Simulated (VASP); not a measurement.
# ZrGa2Cl8 (P4/mmm) in VASP: single point with PBE

Aim: the single point of ZrGa2Cl8 with PBE.

Everything below comes from runs of VASP 6.6.1. Logs are shortened: lines on timing, memory, paths and dates and some standing lists are left out, and cuts for length are marked.

## 1. The cell of the first run

The structure is tetragonal, space group P4/mmm (No. 123). The conventional cell has a = 6.439 Å, b = 6.439 Å, c = 6.314 Å, α = 90.00°, β = 90.00°, γ = 90.00°. Within 3.5 Å of Zr (site symmetry 4/mmm) lie 8 Cl at 2.67 Å. Ga (site symmetry mmm) has 8 Cl at 2.79 Å within 3.7 Å. Within 3.5 Å of Cl (site symmetry m) lie 1 Zr at 2.67 Å and 2 Ga at 2.79 Å and 6 Cl at 3.08 to 3.36 Å.

## 2. Single point, PBE

File INCAR:

```
SYSTEM = ZrGa2Cl8
  PREC = Accurate
  ENCUT = 520
  EDIFF = 1E-6
  ISMEAR = 0
  SIGMA = 0.1
  LREAL = .False.
  LASPH = .True.
  NELM = 100
  ALGO = Normal
  ISIF = 2
  LWAVE = .False.
  LCHARG = .False.
  GGA = PE
  NBANDS = 58
```

File KPOINTS:

```
Automatic mesh
0
Gamma
  6 6 6
  0 0 0
```

File POSCAR:

```
ZrGa2Cl8
1.0
    6.4390890646      0.0000000000      0.0000000000
    0.0000000000      6.4390890646      0.0000000000
    0.0000000000      0.0000000000      6.3135320931
Zr Ga Cl
1 2 8
Direct
    0.0000000000      0.0000000000      0.5000000000
    0.5000000000      0.0000000000      0.0000000000
    0.0000000000      0.5000000000      0.0000000000
    0.7605577664      0.2394422336      0.2563490338
    0.2394422336      0.7605577664      0.2563490338
    0.2394422336      0.2394422336      0.7436509662
    0.7605577664      0.7605577664      0.7436509662
    0.2394422336      0.7605577664      0.7436509662
    0.7605577664      0.2394422336      0.7436509662
    0.7605577664      0.7605577664      0.2563490338
    0.2394422336      0.2394422336      0.2563490338
```

Potentials or basis: VASP PAW PBE potentials, release 64 (Zr_sv, Ga_d, Cl).

The run is started by

```console
$ cat potpaw_PBE.64/Zr_sv/POTCAR potpaw_PBE.64/Ga_d/POTCAR potpaw_PBE.64/Cl/POTCAR > POTCAR
$ mpirun -np 1 vasp_std > vasp.out
```

OUTCAR:

```text
SYSTEM = ZrGa2Cl8
   PREC = Accurate
   ENCUT = 520
   EDIFF = 1E-6
   ISMEAR = 0
   LREAL = .False.
   LASPH = .True.
   NELM = 100
   ISIF = 2
   GGA = PE

 ion  position               nearest neighbor table
   1  0.000  0.000  0.500-   4 2.67   5 2.67   6 2.67   7 2.67   8 2.67   9 2.67  10 2.67  11 2.67

   2  0.500  0.000  0.000-
   3  0.000  0.500  0.000-
   4  0.761  0.239  0.256-   1 2.67
   5  0.239  0.761  0.256-   1 2.67
   6  0.239  0.239  0.744-   1 2.67
   7  0.761  0.761  0.744-   1 2.67
   8  0.239  0.761  0.744-   1 2.67
   9  0.761  0.239  0.744-   1 2.67
  10  0.761  0.761  0.256-   1 2.67
  11  0.239  0.239  0.256-   1 2.67

  LATTYP: Found a simple tetragonal cell.
 ALAT       =     6.4390890646
 C/A-ratio  =     0.9805008177

  Lattice vectors:

 A1 = (   6.4390890646,   0.0000000000,   0.0000000000)
 A2 = (   0.0000000000,   6.4390890646,   0.0000000000)
 A3 = (   0.0000000000,   0.0000000000,   6.3135320931)

Analysis of symmetry for initial positions (statically):
=====================================================================
 Subroutine PRICEL returns:
 Original cell was already a primitive cell.

 Routine SETGRP: Setting up the symmetry group for a
 simple tetragonal supercell.

 Subroutine GETGRP returns: Found 16 space group operations
 (whereof 16 operations were pure point group operations)
 out of a pool of 16 trial point group operations.

The static configuration has the point symmetry D_4h.

Analysis of symmetry for dynamics (positions and initial velocities):
=====================================================================
 Subroutine PRICEL returns:
 Original cell was already a primitive cell.

 Routine SETGRP: Setting up the symmetry group for a
 simple tetragonal supercell.

 Subroutine GETGRP returns: Found 16 space group operations
 (whereof 16 operations were pure point group operations)
 out of a pool of 16 trial point group operations.

The dynamic configuration has the point symmetry D_4h.

 Subroutine INISYM returns: Found 16 space group operations
 (whereof 16 operations are pure point group operations),
 and found     1 'primitive' translations

----------------------------------------------------------------------------------------

                                     Primitive cell

  volume of cell :     261.7708

  direct lattice vectors                    reciprocal lattice vectors
     6.439089065  0.000000000  0.000000000     0.155301470  0.000000000  0.000000000
     0.000000000  6.439089065  0.000000000     0.000000000  0.155301470  0.000000000
     0.000000000  0.000000000  6.313532093     0.000000000  0.000000000  0.158389945

  length of vectors
     6.439089065  6.439089065  6.313532093     0.155301470  0.155301470  0.158389945

  position of ions in fractional coordinates (direct lattice)
     0.000000000  0.000000000  0.500000000
     0.500000000  0.000000000  0.000000000
     0.000000000  0.500000000  0.000000000
     0.760557766  0.239442234  0.256349034
     0.239442234  0.760557766  0.256349034
     0.239442234  0.239442234  0.743650966
     0.760557766  0.760557766  0.743650966
     0.239442234  0.760557766  0.743650966
     0.760557766  0.239442234  0.743650966
     0.760557766  0.760557766  0.256349034
     0.239442234  0.239442234  0.256349034

  ion indices of the primitive-cell ions
   primitive index   ion index
                 1           1
                 2           2
                 3           3
                 4           4
                 5           5
                 6           6
                 7           7
                 8           8
                 9           9
                10          10
                11          11

----------------------------------------------------------------------------------------

 KPOINTS: Automatic mesh

Automatic generation of k-mesh.
 Grid dimensions read from file:
 generate k-points for:    6    6    6

 Generating k-lattice:

  Cartesian coordinates                     Fractional coordinates (reciprocal lattice)
     0.025883578  0.000000000  0.000000000     0.166666667  0.000000000  0.000000000
     0.000000000  0.025883578  0.000000000     0.000000000  0.166666667  0.000000000
     0.000000000  0.000000000  0.026398324     0.000000000  0.000000000  0.166666667

  Length of vectors
     0.025883578  0.025883578  0.026398324

  Shift w.r.t. Gamma in fractional coordinates (k-lattice)
     0.000000000  0.000000000  0.000000000

 Subroutine IBZKPT returns following result:
 ===========================================

 Found     40 irreducible k-points:

 Following reciprocal coordinates:
            Coordinates               Weight
  0.000000  0.000000  0.000000      1.000000
  0.166667  0.000000  0.000000      4.000000
  0.333333  0.000000  0.000000      4.000000
  0.500000  0.000000  0.000000      2.000000
  0.166667  0.166667  0.000000      4.000000
  0.333333  0.166667  0.000000      8.000000
[... 16 lines left out ...]
  0.333333  0.000000  0.333333      8.000000
  0.500000  0.000000  0.333333      4.000000
 [... further k-points ...]
   k-points           NKPTS =     40   k-points in BZ     NKDIM =     40   number of bands    NBANDS=     58
   number of dos      NEDOS =    301   number of ions     NIONS =     11
   total plane-waves  NPLWV = 110592
   dimension x,y,z NGX =    48 NGY =   48 NGZ =   48
   dimension x,y,z NGXF=    96 NGYF=   96 NGZF=   96
   ions per type =               1   2   8
   NGX,Y,Z   is equivalent  to a cutoff of  12.39, 12.39, 12.64 a.u.
   NGXF,Y,Z  is equivalent  to a cutoff of  24.79, 24.79, 25.28 a.u.
 SYSTEM =  ZrGa2Cl8
   PREC   = accura    normal or accurate (medium, high low for compatibility)
   ISTART =      0    job   : 0-new  1-cont  2-samecut
   ICHARG =      2    charge: 1-file 2-atom 10-const
   ISPIN  =      1    spin polarized calculation?
   LNONCOLLINEAR =      F non collinear calculations
   LSORBIT =      F    spin-orbit coupling
   LASPH  =      T    aspherical Exc in radial PAW
   ENCUT  =  520.0 eV  38.22 Ry    6.18 a.u.  11.97 11.97 11.74*2*pi/ulx,y,z
   NELM   =    100;   NELMIN=  2; NELMDL= -5     # of ELM steps
   EDIFF  = 0.1E-05   stopping-criterion for ELM
   LREAL  =      F    real-space projection
   EDIFFG = 0.1E-04   stopping-criterion for IOM
   NSW    =      0    number of steps for IOM
   IBRION =     -1    ionic relax: 0-MD 1-quasi-New 2-CG
   NFREE  =      0    steps in history (QN), initial steepest desc. (CG)
   ISIF   =      2    stress and relaxation
   ISYM   =      2    0-nonsym 1-usesym 2-fastsym
   POTIM  = 0.5000    time-step for ionic-motion
   TEBEG  =    0.0;   TEEND  =   0.0 temperature during run
   PSTRESS=    0.0 pullay stress
   NELECT =      94.0000    total number of electrons
   NUPDOWN=      -1.0000    fix difference up-down
   EMIN   =  10.00;   EMAX   =-10.00  energy-range for DOS
   EFERMI =   0.00;   METHOD = LEGACY
   ISMEAR =     0;   SIGMA  =   0.10  broadening in eV -4-tet -1-fermi 0-gaus
   EFERMI_NEDOS =   21; number of points for ismear=-14 and -15
   IALGO  =     38    algorithm
   IMIX   =      4    mixing-type and parameters
     AMIX     =   0.40;   BMIX     =  1.00
     AMIX_MAG =   1.60;   BMIX_MAG =  1.00
  volume/ion in A,a.u.               =      23.80       160.59
  Fermi-wavevector in a.u.,A,eV,Ry     =   1.163618  2.198919 18.422376  1.354006
  Thomas-Fermi vector in A             =   2.300165
   LORBIT       =      0    0 simple, 1 ext, 2 COOP (PROOUT), +10 PAW based schemes
   GGA     = PE    functional components
   LHFCALC =     F    Hartree Fock is set to
   AEXX    =    0.0000 exact exchange contribution
   IVDW    =     0    specifies the selected vdW correction
   LEPSILON=     F    determine dielectric tensor
   LRPA    =     F    only Hartree local field effects (RPA)
 non-spin polarized calculation
 Gauss-broadening in eV      SIGMA  =   0.10
  energy-cutoff  :      520.00
  volume of cell :      261.77
 maximum number of plane-waves:      7076
 NGX is ok and might be reduce to    48

 number of electron      94.0000005 magnetization

 Free energy of the ion-electron system (eV)
  ---------------------------------------------------
  ext. energy  EPLUGINS =         0.00000000
  ---------------------------------------------------
  free energy    TOTEN  =       -39.74708223 eV

  energy without entropy =      -39.72836773  energy(sigma->0) =      -39.73772498

 E-fermi :   2.5445     XC(G=0):  -8.9219

 val. band max:        2.5347860223   @ k =   0.5000   0.0000   0.0000
 cond. band min:       2.5527529519   @ k =   0.3333   0.3333   0.1667
 fundamental gap:      0.0179669295
 Fermi energy:         2.5444833157

 k-point     1 :       0.0000    0.0000    0.0000
  band No.  band energies     occupation
      1     -47.6453      2.00000
      2     -25.5833      2.00000
      3     -25.5577      2.00000
      4     -25.5577      2.00000
      5     -12.9628      2.00000
      6     -12.2023      2.00000
[... 50 lines left out ...]
     57       7.6723      0.00000
     58       7.7479      0.00000

 k-point     2 :       0.1667    0.0000    0.0000
  band No.  band energies     occupation
      1     -47.6453      2.00000
      2     -25.5833      2.00000
      3     -25.5577      2.00000
      4     -25.5577      2.00000
      5     -12.9268      2.00000
      6     -12.2512      2.00000
[... 50 lines left out ...]
     57       7.5764      0.00000
     58       7.8525      0.00000
[... 1279 lines left out ...]
     57       8.0954      0.00000
     58       8.4124      0.00000

 k-point    24 :       0.5000    0.0000    0.3333
  band No.  band energies     occupation
      1     -47.6453      2.00000
      2     -25.5834      2.00000
      3     -25.5578      2.00000
      4     -25.5576      2.00000
      5     -12.6297      2.00000
      6     -12.3533      2.00000
[... 50 lines left out ...]
     57       7.9080      0.00000
     58       8.2214      0.00000

 [... further k-points ...]

------------------------ aborting loop because EDIFF is reached ----------------------------------------

  FORCE on cell =-STRESS in cart. coord.  units (eV):
  Direction    XX          YY          ZZ          XY          YZ          ZX
  --------------------------------------------------------------------------------------
  -------------------------------------------------------------------------------------
  Total       -0.1035245     -0.1035245     -0.1401721      0.0000000     -0.0000000      0.0000000
  in kB       -0.6336252     -0.6336252     -0.8579284      0.0000000     -0.0000000      0.0000000
  external PRESSURE =      -0.7083929 kB  Pullay stress =       0.0000000 kB

 VOLUME and BASIS-vectors are now :
 -----------------------------------------------------------------------------
  energy-cutoff  :      520.00
  volume of cell :      261.77
      direct lattice vectors                 reciprocal lattice vectors
     6.439089065  0.000000000  0.000000000     0.155301470  0.000000000  0.000000000
     0.000000000  6.439089065  0.000000000     0.000000000  0.155301470  0.000000000
     0.000000000  0.000000000  6.313532093     0.000000000  0.000000000  0.158389945

 POSITION                                       TOTAL-FORCE (eV/Angst)
 -----------------------------------------------------------------------------------
      0.00000      0.00000      3.15677        -0.000000      0.000000      0.000000
      3.21954      0.00000      0.00000        -0.000000      0.000000      0.000000
      0.00000      3.21954      0.00000        -0.000000      0.000000      0.000000
      4.89730      1.54179      1.61847         0.003965     -0.003965      0.004011
      1.54179      4.89730      1.61847        -0.003965      0.003965      0.004011
      1.54179      1.54179      4.69506        -0.003965     -0.003965     -0.004011
      4.89730      4.89730      4.69506         0.003965      0.003965     -0.004011
      1.54179      4.89730      4.69506        -0.003965      0.003965     -0.004011
      4.89730      1.54179      4.69506         0.003965     -0.003965     -0.004011
      4.89730      4.89730      1.61847         0.003965      0.003965      0.004011
      1.54179      1.54179      1.61847        -0.003965     -0.003965      0.004011
 -----------------------------------------------------------------------------------
    total drift:                               -0.000000     -0.000000      0.000000

  FREE ENERGIE OF THE ION-ELECTRON SYSTEM (eV)
  ---------------------------------------------------
  free  energy   TOTEN  =       -39.7470822265 eV

  energy  without entropy=      -39.7283677276  energy(sigma->0) =      -39.73772498
```

Run time: 12 min. Hardware: 1 thread of AMD EPYC 7R43 (Zen 3), shared host; peak memory 0.58 GiB.

What came out:

* Free energy: -39.7471 eV
* Pressure: -0.1 GPa
* Largest force: 0.007 eV/Å
* Band gap on the k mesh: zero (bands 47 and 48 overlap by 1.32 eV)

Forces on the atoms (eV/Å):
```
Zr   0.000  0.000  0.000
Ga   0.000  0.000  0.000
Ga   0.000  0.000  0.000
Cl   0.004 -0.004  0.004
Cl  -0.004  0.004  0.004
Cl  -0.004 -0.004 -0.004
Cl   0.004  0.004 -0.004
Cl  -0.004  0.004 -0.004
Cl   0.004 -0.004 -0.004
Cl   0.004  0.004  0.004
Cl  -0.004 -0.004  0.004
```

Levels at points of the mesh, in eV from the Fermi level:
```
           k point  band 43  band 44  band 45  band 46  band 47  band 48  band 49  band 50  band 51  band 52
(0.00, 0.00, 0.00)    -1.14    -1.13    -0.81    -0.80    -0.80    -0.38     1.69     2.27     3.39     3.46
(0.50, 0.00, 0.00)    -1.17    -1.10    -1.03    -0.69    -0.56    -0.01     1.39     2.25     2.88     3.24
(0.50, 0.50, 0.00)    -1.13    -1.03    -1.03    -0.80     0.26     0.26     1.38     1.53     2.34     3.55
(0.00, 0.00, 0.50)    -1.11    -1.02    -1.00    -0.84    -0.36     0.09     1.27     1.60     2.86     2.86
(0.50, 0.00, 0.50)    -1.32    -1.22    -1.19    -1.10     0.16     0.50     1.45     1.81     2.51     3.49
(0.50, 0.50, 0.50)    -2.24    -2.17    -2.17    -1.93     0.75     0.75     1.81     1.95     3.26     3.26
```
